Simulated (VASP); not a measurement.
# K3Na (Fm-3m) in VASP: single point with LDA

Aim: the single point of K3Na with LDA.

Everything below comes from runs of VASP 6.6.1. Logs are shortened: lines on timing, memory, paths and dates and some standing lists are left out, and cuts for length are marked.

### 1 The cell of the first run

Symmetry: Fm-3m, No. 225, cubic system. The conventional cell has a = 10.145 Å, b = 10.145 Å, c = 10.145 Å, α = 90.00°, β = 90.00°, γ = 90.00°. Within 5.8 Å of K (site symmetry -43m) lie 10 K at 4.39 to 5.07 Å and 4 Na at 4.39 Å. Within 5.8 Å of K (site symmetry m-3m) lie 8 K at 4.39 Å and 6 Na at 5.07 Å. Within 5.8 Å of Na (site symmetry m-3m) lie 14 K at 4.39 to 5.07 Å.

### 2 Single point, LDA

Contents of INCAR:

```
SYSTEM = K3Na
PREC = Accurate ; ENCUT = 500
EDIFF = 1E-6 ; ISMEAR = -1
SIGMA = 0.1 ; LREAL = .FALSE.
LASPH = .TRUE. ; NELM = 120
ALGO = Normal ; ISIF = 2
LWAVE = .FALSE. ; LCHARG = .FALSE.
NBANDS = 25 ; GGA_COMPAT = .FALSE.
```

Contents of KPOINTS:

```
regular mesh
0
G
  4 4 4
  0 0 0
```

Contents of POSCAR:

```
K3Na
1.0
    0.0000000000      5.0726896100      5.0726896100
    5.0726896100      0.0000000000      5.0726896100
    5.0726896100      5.0726896100      0.0000000000
K Na
3 1
Direct
    0.2500000005      0.2500000005      0.2500000005
    0.7499999995      0.7499999995      0.7499999995
    0.5000000000      0.5000000000      0.5000000000
    0.0000000000      0.0000000000      0.0000000000
```

Potentials or basis: VASP PAW LDA potentials, release 64 (K_sv, Na_pv).

The run is started by

```sh
> cat potpaw_LDA.64/K_sv/POTCAR potpaw_LDA.64/Na_pv/POTCAR > POTCAR
> mpirun -np 1 vasp_std > vasp.out
```

OUTCAR:

```text
SYSTEM = K3Na
   PREC = Accurate
   ENCUT = 500
   EDIFF = 1E-6
   ISMEAR = -1
   LREAL = .FALSE.
   LASPH = .TRUE.
   NELM = 120
   ISIF = 2

 ion  position               nearest neighbor table
   1  0.250  0.250  0.250-
   2  0.750  0.750  0.750-
   3  0.500  0.500  0.500-
   4  0.000  0.000  0.000-

  LATTYP: Found a face centered cubic cell.
 ALAT       =    10.1453792200

  Lattice vectors:

 A1 = (   0.0000000000,   5.0726896100,   5.0726896100)
 A2 = (   5.0726896100,   0.0000000000,   5.0726896100)
 A3 = (   5.0726896100,   5.0726896100,   0.0000000000)

Analysis of symmetry for initial positions (statically):
=====================================================================
 Subroutine PRICEL returns:
 Original cell was already a primitive cell.

 Routine SETGRP: Setting up the symmetry group for a
 face centered cubic supercell.

 Subroutine GETGRP returns: Found 48 space group operations
 (whereof 48 operations were pure point group operations)
 out of a pool of 48 trial point group operations.

The static configuration has the point symmetry O_h .

Analysis of symmetry for dynamics (positions and initial velocities):
=====================================================================
 Subroutine PRICEL returns:
 Original cell was already a primitive cell.

 Routine SETGRP: Setting up the symmetry group for a
 face centered cubic supercell.

 Subroutine GETGRP returns: Found 48 space group operations
 (whereof 48 operations were pure point group operations)
 out of a pool of 48 trial point group operations.

The dynamic configuration has the point symmetry O_h .

 Subroutine INISYM returns: Found 48 space group operations
 (whereof 48 operations are pure point group operations),
 and found     1 'primitive' translations

----------------------------------------------------------------------------------------

                                     Primitive cell

  volume of cell :     261.0627

  direct lattice vectors                    reciprocal lattice vectors
     0.000000000  5.072689610  5.072689610    -0.098567040  0.098567040  0.098567040
     5.072689610  0.000000000  5.072689610     0.098567040 -0.098567040  0.098567040
     5.072689610  5.072689610  0.000000000     0.098567040  0.098567040 -0.098567040

  length of vectors
     7.173866444  7.173866444  7.173866444     0.170723121  0.170723121  0.170723121

  position of ions in fractional coordinates (direct lattice)
     0.250000001  0.250000001  0.250000001
     0.749999999  0.749999999  0.749999999
     0.500000000  0.500000000  0.500000000
     0.000000000  0.000000000  0.000000000

  ion indices of the primitive-cell ions
   primitive index   ion index
                 1           1
                 2           2
                 3           3
                 4           4

----------------------------------------------------------------------------------------

 KPOINTS: regular mesh

Automatic generation of k-mesh.
 Grid dimensions read from file:
 generate k-points for:    4    4    4

 Generating k-lattice:

  Cartesian coordinates                     Fractional coordinates (reciprocal lattice)
    -0.024641760  0.024641760  0.024641760     0.250000000  0.000000000  0.000000000
     0.024641760 -0.024641760  0.024641760     0.000000000  0.250000000  0.000000000
     0.024641760  0.024641760 -0.024641760     0.000000000  0.000000000  0.250000000

  Length of vectors
     0.042680780  0.042680780  0.042680780

  Shift w.r.t. Gamma in fractional coordinates (k-lattice)
     0.000000000  0.000000000  0.000000000

 Subroutine IBZKPT returns following result:
 ===========================================

 Found      8 irreducible k-points:

 Following reciprocal coordinates:
            Coordinates               Weight
  0.000000  0.000000  0.000000      1.000000
  0.250000  0.000000  0.000000      8.000000
  0.500000  0.000000  0.000000      4.000000
  0.250000  0.250000  0.000000      6.000000
  0.500000  0.250000  0.000000     24.000000
 -0.250000  0.250000  0.000000     12.000000
  0.500000  0.500000  0.000000      3.000000
 -0.250000  0.500000  0.250000      6.000000
   k-points           NKPTS =      8   k-points in BZ     NKDIM =      8   number of bands    NBANDS=     25
   number of dos      NEDOS =    301   number of ions     NIONS =      4
   total plane-waves  NPLWV = 157464
   dimension x,y,z NGX =    54 NGY =   54 NGZ =   54
   dimension x,y,z NGXF=   108 NGYF=  108 NGZF=  108
   ions per type =               3   1
   NGX,Y,Z   is equivalent  to a cutoff of  12.51, 12.51, 12.51 a.u.
   NGXF,Y,Z  is equivalent  to a cutoff of  25.03, 25.03, 25.03 a.u.
 SYSTEM =  K3Na
   PREC   = accura    normal or accurate (medium, high low for compatibility)
   ISTART =      0    job   : 0-new  1-cont  2-samecut
   ICHARG =      2    charge: 1-file 2-atom 10-const
   ISPIN  =      1    spin polarized calculation?
   LNONCOLLINEAR =      F non collinear calculations
   LSORBIT =      F    spin-orbit coupling
   LASPH  =      T    aspherical Exc in radial PAW
   ENCUT  =  500.0 eV  36.75 Ry    6.06 a.u.  13.08 13.08 13.08*2*pi/ulx,y,z
   NELM   =    120;   NELMIN=  2; NELMDL= -5     # of ELM steps
   EDIFF  = 0.1E-05   stopping-criterion for ELM
   LREAL  =      F    real-space projection
   EDIFFG = 0.1E-04   stopping-criterion for IOM
   NSW    =      0    number of steps for IOM
   IBRION =     -1    ionic relax: 0-MD 1-quasi-New 2-CG
   NFREE  =      0    steps in history (QN), initial steepest desc. (CG)
   ISIF   =      2    stress and relaxation
   ISYM   =      2    0-nonsym 1-usesym 2-fastsym
   POTIM  = 0.5000    time-step for ionic-motion
   TEBEG  =    0.0;   TEEND  =   0.0 temperature during run
   PSTRESS=    0.0 pullay stress
   NELECT =      34.0000    total number of electrons
   NUPDOWN=      -1.0000    fix difference up-down
   EMIN   =  10.00;   EMAX   =-10.00  energy-range for DOS
   EFERMI =   0.00;   METHOD = LEGACY
   ISMEAR =    -1;   SIGMA  =   0.10  broadening in eV -4-tet -1-fermi 0-gaus
   EFERMI_NEDOS =   21; number of points for ismear=-14 and -15
   IALGO  =     38    algorithm
   IMIX   =      4    mixing-type and parameters
     AMIX     =   0.40;   BMIX     =  1.00
     AMIX_MAG =   1.60;   BMIX_MAG =  1.00
  volume/ion in A,a.u.               =      65.27       440.43
  Fermi-wavevector in a.u.,A,eV,Ry     =   0.829824  1.568141  9.369087  0.688608
  Thomas-Fermi vector in A             =   1.942437
   LORBIT       =      0    0 simple, 1 ext, 2 COOP (PROOUT), +10 PAW based schemes
   GGA     = CA    functional components
   LHFCALC =     F    Hartree Fock is set to
   AEXX    =    0.0000 exact exchange contribution
   IVDW    =     0    specifies the selected vdW correction
   LEPSILON=     F    determine dielectric tensor
   LRPA    =     F    only Hartree local field effects (RPA)
 non-spin polarized calculation
  energy-cutoff  :      500.00
  volume of cell :      261.06
 maximum number of plane-waves:      6710
 NGX is ok and might be reduce to    54

 number of electron      34.0000009 magnetization

 Free energy of the ion-electron system (eV)
  ---------------------------------------------------
  ext. energy  EPLUGINS =         0.00000000
  ---------------------------------------------------
  free energy    TOTEN  =        -4.84654759 eV

  energy without entropy =       -4.75296590  energy(sigma->0) =       -4.79975675

 E-fermi :  -0.3127     XC(G=0):  -5.9770

 val. band max:       -0.4312678224   @ k =  -0.2500   0.2500   0.0000
 cond. band min:      -0.2396037044   @ k =  -0.2500   0.2500   0.0000
 fundamental gap:      0.1916641181
 Fermi energy:        -0.3126776133

 k-point     1 :       0.0000    0.0000    0.0000
  band No.  band energies     occupation
      1     -32.1327      2.00000
      2     -32.0487      2.00000
      3     -32.0477      2.00000
      4     -25.4978      2.00000
      5     -25.4978      2.00000
      6     -25.4978      2.00000
[... 17 lines left out ...]
     24       1.6994      0.00000
     25       2.1552      0.00000

 k-point     2 :       0.2500    0.0000    0.0000
  band No.  band energies     occupation
      1     -32.1326      2.00000
      2     -32.0487      2.00000
      3     -32.0479      2.00000
      4     -25.4978      2.00000
      5     -25.4978      2.00000
      6     -25.4978      2.00000
[... 17 lines left out ...]
     24       2.0093      0.00000
     25       2.4539      0.00000

 k-point     3 :       0.5000    0.0000    0.0000
  band No.  band energies     occupation
      1     -32.1325      2.00000
      2     -32.0484      2.00000
      3     -32.0483      2.00000
      4     -25.4978      2.00000
      5     -25.4978      2.00000
      6     -25.4978      2.00000
[... 17 lines left out ...]
     24       2.5951      0.00000
     25       2.5951      0.00000

 k-point     4 :       0.2500    0.2500    0.0000
  band No.  band energies     occupation
      1     -32.1326      2.00000
      2     -32.0487      2.00000
      3     -32.0479      2.00000
      4     -25.4978      2.00000
      5     -25.4978      2.00000
      6     -25.4978      2.00000
[... 17 lines left out ...]
     24       2.4147      0.00000
     25       3.2564      0.00000

 k-point     5 :       0.5000    0.2500    0.0000
  band No.  band energies     occupation
      1     -32.1325      2.00000
      2     -32.0485      2.00000
      3     -32.0482      2.00000
      4     -25.4978      2.00000
      5     -25.4978      2.00000
      6     -25.4978      2.00000
[... 17 lines left out ...]
     24       2.6914      0.00000
     25       2.7117      0.00000

 k-point     6 :      -0.2500    0.2500    0.0000
  band No.  band energies     occupation
      1     -32.1325      2.00000
      2     -32.0485      2.00000
      3     -32.0482      2.00000
      4     -25.4978      2.00000
      5     -25.4978      2.00000
      6     -25.4978      2.00000
[... 17 lines left out ...]
     24       2.3312      0.00000
     25       2.9365      0.00000

 k-point     7 :       0.5000    0.5000    0.0000
  band No.  band energies     occupation
      1     -32.1324      2.00000
      2     -32.0486      2.00000
      3     -32.0481      2.00000
      4     -25.4978      2.00000
      5     -25.4978      2.00000
      6     -25.4978      2.00000
[... 17 lines left out ...]
     24       3.0216      0.00000
     25       3.2235      0.00000

 k-point     8 :      -0.2500    0.5000    0.2500
  band No.  band energies     occupation
      1     -32.1324      2.00000
      2     -32.0484      2.00000
      3     -32.0484      2.00000
      4     -25.4978      2.00000
      5     -25.4978      2.00000
      6     -25.4978      2.00000
[... 17 lines left out ...]
     24       3.0645      0.00000
     25       3.2662      0.00000

------------------------ aborting loop because EDIFF is reached ----------------------------------------

  FORCE on cell =-STRESS in cart. coord.  units (eV):
  Direction    XX          YY          ZZ          XY          YZ          ZX
  --------------------------------------------------------------------------------------
  -------------------------------------------------------------------------------------
  Total       -1.0381256     -1.0381256     -1.0381256      0.0000000     -0.0000000     -0.0000000
  in kB       -6.3711178     -6.3711178     -6.3711178      0.0000000     -0.0000000     -0.0000000
  external PRESSURE =      -6.3711178 kB  Pullay stress =       0.0000000 kB

 VOLUME and BASIS-vectors are now :
 -----------------------------------------------------------------------------
  energy-cutoff  :      500.00
  volume of cell :      261.06
      direct lattice vectors                 reciprocal lattice vectors
     0.000000000  5.072689610  5.072689610    -0.098567040  0.098567040  0.098567040
     5.072689610  0.000000000  5.072689610     0.098567040 -0.098567040  0.098567040
     5.072689610  5.072689610  0.000000000     0.098567040  0.098567040 -0.098567040

 POSITION                                       TOTAL-FORCE (eV/Angst)
 -----------------------------------------------------------------------------------
      2.53634      2.53634      2.53634        -0.000000     -0.000000     -0.000000
      7.60903      7.60903      7.60903         0.000000      0.000000      0.000000
      5.07269      5.07269      5.07269         0.000000     -0.000000      0.000000
      0.00000      0.00000      0.00000         0.000000     -0.000000      0.000000
 -----------------------------------------------------------------------------------
    total drift:                                0.000000      0.000000      0.000000

  FREE ENERGIE OF THE ION-ELECTRON SYSTEM (eV)
  ---------------------------------------------------
  free  energy   TOTEN  =        -4.8465475902 eV

  energy  without entropy=       -4.7529659037  energy(sigma->0) =       -4.79975675
```

It took 74 s on 1 thread of Intel Xeon 8481C, shared host; peak memory 0.31 GiB.

Results:

```yaml
Free_energy: -4.8465 eV
Pressure: -0.6 GPa
Band_gap_on_the_k_mesh: zero (bands 17 and 18 overlap by 1.74 eV)
```

The gap in the log of VASP goes by the Fermi energy; the results here count the filled bands.